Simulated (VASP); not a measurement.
# OsPd in VASP: further runs

Runs on OsPd. Level: LDA. Tasks: single point, relaxation of cell and atoms.

Program: VASP 6.6.1. These are calculated values, not measurements. Logs are shortened: lines on timing, memory, paths and dates and some standing lists are left out, and cuts for length are marked.

**1. The cell of the first run**

Symmetry: Pm-3m, No. 221, cubic system. The conventional cell has a = 3.043 Å, b = 3.043 Å, c = 3.043 Å, α = 90.00°, β = 90.00°, γ = 90.00°. Within 3.5 Å of Os (site symmetry m-3m) lie 8 Pd at 2.64 Å and 6 Os at 3.04 Å. Within 3.5 Å of Pd (site symmetry m-3m) lie 8 Os at 2.64 Å and 6 Pd at 3.04 Å.

**2. Single point, LDA**

Contents of INCAR:

```
PREC     = Accurate       # precision mode
ENCUT    = 600            # plane-wave cutoff, eV
EDIFF    = 1E-6           # SCF threshold, eV
ISMEAR   = -1             # smearing method
SIGMA    = 0.1334         # smearing width, eV
LREAL    = F              # projectors in reciprocal space
LASPH    = T              # aspherical terms in the spheres
NELM     = 120            # most SCF steps
ALGO     = Normal         # electronic algorithm
ISIF     = 2              # what is computed and relaxed
LWAVE    = F              # write WAVECAR
LCHARG   = T              # write CHGCAR
LELF     = T              # ELF
LVHAR    = T            
NBANDS   = 16             # bands
GGA_COMPAT= F
```

Contents of KPOINTS:

```
regular mesh
0
Gamma
  5 5 5
```

Contents of POSCAR:

```
OsPd
1.0
    3.0433536807      0.0143153073      0.0144521725
   -0.0143672465      3.0433534292      0.0144536036
   -0.0143672465     -0.0145047317      3.0433531859
Os Pd
1 1
Direct
    0.0000000000      0.0000000000      0.0000000000
    0.5000000000      0.5000000000      0.5000000000
```

Potentials or basis: VASP PAW LDA potentials, release 64 (Os, Pd).

Launch:

```console
> cat potpaw_LDA.64/Os/POTCAR potpaw_LDA.64/Pd/POTCAR > POTCAR
> mpirun -np 1 vasp_std > vasp.out
```

OUTCAR:

```text
PREC = Accurate
   ENCUT = 600
   EDIFF = 1E-6
   ISMEAR = -1
   LREAL = F
   LASPH = T
   NELM = 120
   ISIF = 2

 ion  position               nearest neighbor table
   1  0.000  0.000  0.000-   2 2.64   2 2.64   2 2.64   2 2.64   2 2.64   2 2.64   2 2.64   2 2.64

   2  0.500  0.500  0.500-   1 2.64   1 2.64   1 2.64   1 2.64   1 2.64   1 2.64   1 2.64   1 2.64

  LATTYP: Found a simple cubic cell.
 ALAT       =     3.0434216631

  Lattice vectors:

 A1 = (   3.0433536807,   0.0143153073,   0.0144521725)
 A2 = (  -0.0143672465,   3.0433534292,   0.0144536036)
 A3 = (  -0.0143672465,  -0.0145047317,   3.0433531859)

Analysis of symmetry for initial positions (statically):
=====================================================================
 Subroutine PRICEL returns:
 Original cell was already a primitive cell.

 Routine SETGRP: Setting up the symmetry group for a
 simple cubic supercell.

 Subroutine GETGRP returns: Found 48 space group operations
 (whereof 48 operations were pure point group operations)
 out of a pool of 48 trial point group operations.

The static configuration has the point symmetry O_h .

Analysis of symmetry for dynamics (positions and initial velocities):
=====================================================================
 Subroutine PRICEL returns:
 Original cell was already a primitive cell.

 Routine SETGRP: Setting up the symmetry group for a
 simple cubic supercell.

 Subroutine GETGRP returns: Found 48 space group operations
 (whereof 48 operations were pure point group operations)
 out of a pool of 48 trial point group operations.

The dynamic configuration has the point symmetry O_h .

 Subroutine INISYM returns: Found 48 space group operations
 (whereof 48 operations are pure point group operations),
 and found     1 'primitive' translations

----------------------------------------------------------------------------------------

                                     Primitive cell

  volume of cell :      28.1894

  direct lattice vectors                    reciprocal lattice vectors
     3.043353681  0.014315307  0.014452173     0.328570216  0.001543732  0.001558492
    -0.014367246  3.043353429  0.014453604    -0.001552928  0.328570172  0.001558646
    -0.014367246 -0.014504732  3.043353186    -0.001552928 -0.001567788  0.328570129

  length of vectors
     3.043421663  3.043421663  3.043421663     0.328577539  0.328577539  0.328577539

  position of ions in fractional coordinates (direct lattice)
     0.000000000  0.000000000  0.000000000
     0.500000000  0.500000000  0.500000000

  ion indices of the primitive-cell ions
   primitive index   ion index
                 1           1
                 2           2

----------------------------------------------------------------------------------------

 KPOINTS: regular mesh

Automatic generation of k-mesh.
 Grid dimensions read from file:
 generate k-points for:    5    5    5

 Generating k-lattice:

  Cartesian coordinates                     Fractional coordinates (reciprocal lattice)
     0.065714043  0.000308746  0.000311698     0.200000000 -0.000000000  0.000000000
    -0.000310586  0.065714034  0.000311729    -0.000000000  0.200000000 -0.000000000
    -0.000310586 -0.000313558  0.065714026    -0.000000000 -0.000000000  0.200000000

  Length of vectors
     0.065715508  0.065715508  0.065715508

  Shift w.r.t. Gamma in fractional coordinates (k-lattice)
     0.000000000  0.000000000  0.000000000

 Subroutine IBZKPT returns following result:
 ===========================================

 Found     10 irreducible k-points:

 Following reciprocal coordinates:
            Coordinates               Weight
  0.000000  0.000000  0.000000      1.000000
  0.200000  0.000000  0.000000      6.000000
  0.400000  0.000000  0.000000      6.000000
  0.200000  0.200000  0.000000     12.000000
  0.400000  0.200000  0.000000     24.000000
  0.400000  0.400000  0.000000     12.000000
  0.200000  0.200000  0.200000      8.000000
  0.400000  0.200000  0.200000     24.000000
  0.400000  0.400000  0.200000     24.000000
  0.400000  0.400000  0.400000      8.000000
   k-points           NKPTS =     10   k-points in BZ     NKDIM =     10   number of bands    NBANDS=     16
   number of dos      NEDOS =    301   number of ions     NIONS =      2
   total plane-waves  NPLWV =  13824
   dimension x,y,z NGX =    24 NGY =   24 NGZ =   24
   dimension x,y,z NGXF=    48 NGYF=   48 NGZF=   48
   ions per type =               1   1
   NGX,Y,Z   is equivalent  to a cutoff of  13.11, 13.11, 13.11 a.u.
   NGXF,Y,Z  is equivalent  to a cutoff of  26.22, 26.22, 26.22 a.u.
 SYSTEM =  unknown system
   PREC   = accura    normal or accurate (medium, high low for compatibility)
   ISTART =      0    job   : 0-new  1-cont  2-samecut
   ICHARG =      2    charge: 1-file 2-atom 10-const
   ISPIN  =      1    spin polarized calculation?
   LNONCOLLINEAR =      F non collinear calculations
   LSORBIT =      F    spin-orbit coupling
   LASPH  =      T    aspherical Exc in radial PAW
   ENCUT  =  600.0 eV  44.10 Ry    6.64 a.u.   6.08  6.08  6.08*2*pi/ulx,y,z
   NELM   =    120;   NELMIN=  2; NELMDL= -5     # of ELM steps
   EDIFF  = 0.1E-05   stopping-criterion for ELM
   LREAL  =      F    real-space projection
   EDIFFG = 0.1E-04   stopping-criterion for IOM
   NSW    =      0    number of steps for IOM
   IBRION =     -1    ionic relax: 0-MD 1-quasi-New 2-CG
   NFREE  =      0    steps in history (QN), initial steepest desc. (CG)
   ISIF   =      2    stress and relaxation
   ISYM   =      2    0-nonsym 1-usesym 2-fastsym
   POTIM  = 0.5000    time-step for ionic-motion
   TEBEG  =    0.0;   TEEND  =   0.0 temperature during run
   PSTRESS=    0.0 pullay stress
   NELECT =      18.0000    total number of electrons
   NUPDOWN=      -1.0000    fix difference up-down
   EMIN   =  10.00;   EMAX   =-10.00  energy-range for DOS
   EFERMI =   0.00;   METHOD = LEGACY
   ISMEAR =    -1;   SIGMA  =   0.13  broadening in eV -4-tet -1-fermi 0-gaus
   EFERMI_NEDOS =   21; number of points for ismear=-14 and -15
   IALGO  =     38    algorithm
   IMIX   =      4    mixing-type and parameters
     AMIX     =   0.40;   BMIX     =  1.00
     AMIX_MAG =   1.60;   BMIX_MAG =  1.00
  volume/ion in A,a.u.               =      14.09        95.12
  Fermi-wavevector in a.u.,A,eV,Ry     =   1.409733  2.664009 27.039500  1.987347
  Thomas-Fermi vector in A             =   2.531759
   LORBIT       =      0    0 simple, 1 ext, 2 COOP (PROOUT), +10 PAW based schemes
   GGA     = CA    functional components
   LHFCALC =     F    Hartree Fock is set to
   AEXX    =    0.0000 exact exchange contribution
   IVDW    =     0    specifies the selected vdW correction
   LEPSILON=     F    determine dielectric tensor
   LRPA    =     F    only Hartree local field effects (RPA)
 non-spin polarized calculation
  energy-cutoff  :      600.00
  volume of cell :       28.19
 maximum number of plane-waves:       952
   NGX = 13   NGY = 13   NGZ = 13

 number of electron      17.9999993 magnetization

 Free energy of the ion-electron system (eV)
  ---------------------------------------------------
  ext. energy  EPLUGINS =         0.00000000
  ---------------------------------------------------
  free energy    TOTEN  =       -17.76866747 eV

  energy without entropy =      -17.62853598  energy(sigma->0) =      -17.69860172

 E-fermi :   9.9134     XC(G=0): -13.9931

 val. band max:        9.8883757514   @ k =   0.4000   0.0000   0.0000
 cond. band min:      10.0383869543   @ k =   0.4000   0.2000   0.0000
 fundamental gap:      0.1500112029
 Fermi energy:         9.9133842265

 k-point     1 :       0.0000    0.0000    0.0000
  band No.  band energies     occupation
      1       0.6110      2.00000
      2       3.3270      2.00000
      3       3.3270      2.00000
      4       6.2756      2.00000
      5       6.2756      2.00000
      6       6.2758      2.00000
[... 8 lines left out ...]
     15      27.0944      0.00000
     16      27.8316      0.00000

 k-point     2 :       0.2000    0.0000    0.0000
  band No.  band energies     occupation
      1       1.4695      2.00000
      2       3.7550      2.00000
      3       3.9127      2.00000
      4       6.2788      2.00000
      5       6.2789      2.00000
      6       6.5686      2.00000
[... 8 lines left out ...]
     15      27.2286      0.00000
     16      27.6903      0.00000

 k-point     3 :       0.4000    0.0000    0.0000
  band No.  band energies     occupation
      1       3.4719      2.00000
      2       4.7796      2.00000
      3       4.9289      2.00000
      4       6.4403      2.00000
      5       6.4403      2.00000
      6       6.8698      2.00000
[... 8 lines left out ...]
     15      26.1728      0.00000
     16      26.7503      0.00000

 k-point     4 :       0.2000    0.2000    0.0000
  band No.  band energies     occupation
      1       2.1647      2.00000
      2       4.0648      2.00000
      3       4.4913      2.00000
      4       5.7089      2.00000
      5       6.2234      2.00000
      6       7.0280      2.00000
[... 8 lines left out ...]
     15      26.7110      0.00000
     16      27.5526      0.00000

 k-point     5 :       0.4000    0.2000    0.0000
  band No.  band energies     occupation
      1       3.4455      2.00000
      2       4.3398      2.00000
      3       5.5747      2.00000
      4       5.6717      2.00000
      5       6.2422      2.00000
      6       6.5206      2.00000
[... 8 lines left out ...]
     15      25.8248      0.00000
     16      25.9050      0.00000

 k-point     6 :       0.4000    0.4000    0.0000
  band No.  band energies     occupation
      1       3.0962      2.00000
      2       3.5666      2.00000
      3       4.8827      2.00000
      4       5.1243      2.00000
      5       7.4529      2.00000
      6       8.2361      1.99999
[... 8 lines left out ...]
     15      24.4585      0.00000
     16      24.7689      0.00000

 k-point     7 :       0.2000    0.2000    0.2000
  band No.  band energies     occupation
      1       2.8803      2.00000
      2       4.7121      2.00000
      3       4.7121      2.00000
      4       5.5795      2.00000
      5       5.5795      2.00000
      6       6.2229      2.00000
[... 8 lines left out ...]
     15      27.1930      0.00000
     16      27.1930      0.00000

 k-point     8 :       0.4000    0.2000    0.2000
  band No.  band energies     occupation
      1       3.8799      2.00000
      2       4.7395      2.00000
      3       5.1548      2.00000
      4       5.3967      2.00000
      5       5.8265      2.00000
      6       6.3078      2.00000
[... 8 lines left out ...]
     15      23.8022      0.00000
     16      25.2053      0.00000

 k-point     9 :       0.4000    0.4000    0.2000
  band No.  band energies     occupation
      1       3.8081      2.00000
      2       4.1760      2.00000
      3       4.8637      2.00000
      4       5.0815      2.00000
      5       7.0943      2.00000
      6       7.2229      2.00000
[... 8 lines left out ...]
     15      22.7136      0.00000
     16      24.4578      0.00000

 k-point    10 :       0.4000    0.4000    0.4000
  band No.  band energies     occupation
      1       4.5016      2.00000
      2       5.0512      2.00000
      3       5.0512      2.00000
      4       6.0140      2.00000
      5       6.0140      2.00000
      6       6.0339      2.00000
[... 8 lines left out ...]
     15      19.5716      0.00000
     16      22.8516      0.00000

------------------------ aborting loop because EDIFF is reached ----------------------------------------

  FORCE on cell =-STRESS in cart. coord.  units (eV):
  Direction    XX          YY          ZZ          XY          YZ          ZX
  --------------------------------------------------------------------------------------
  -------------------------------------------------------------------------------------
  Total        0.0562700      0.0562700      0.0562700      0.0000003      0.0000003      0.0000003
  in kB        3.1981683      3.1981686      3.1981690      0.0000174      0.0000177      0.0000175
  external PRESSURE =       3.1981686 kB  Pullay stress =       0.0000000 kB

 VOLUME and BASIS-vectors are now :
 -----------------------------------------------------------------------------
  energy-cutoff  :      600.00
  volume of cell :       28.19
      direct lattice vectors                 reciprocal lattice vectors
     3.043353681  0.014315307  0.014452173     0.328570216  0.001543732  0.001558492
    -0.014367246  3.043353429  0.014453604    -0.001552928  0.328570172  0.001558646
    -0.014367246 -0.014504732  3.043353186    -0.001552928 -0.001567788  0.328570129

 POSITION                                       TOTAL-FORCE (eV/Angst)
 -----------------------------------------------------------------------------------
      0.00000      0.00000      0.00000        -0.000000      0.000000      0.000000
      1.50731      1.52158      1.53613         0.000000     -0.000000      0.000000
 -----------------------------------------------------------------------------------
    total drift:                                0.000000      0.000000     -0.000000

  FREE ENERGIE OF THE ION-ELECTRON SYSTEM (eV)
  ---------------------------------------------------
  free  energy   TOTEN  =       -17.7686674719 eV

  energy  without entropy=      -17.6285359771  energy(sigma->0) =      -17.69860172
```

Wall time 7.5 s (1 thread of Intel Xeon 8481C, shared host); peak memory 0.13 GiB.

Results:

| Item | Value |
| --- | --- |
| Free energy | -17.7687 eV |
| Pressure | 0.3 GPa |
| Band gap on the k mesh | zero (bands 9 and 10 overlap by 2.12 eV) |

Caveat: the k points lie up to 0.41 Å⁻¹ apart, too coarse for converged energies and pressures of a metal; spin-orbit coupling is left out, which moves the levels of the heavy elements.

(Part 1 of 2 ends here.)

The gap in the log of VASP goes by the Fermi energy; the results here count the filled bands.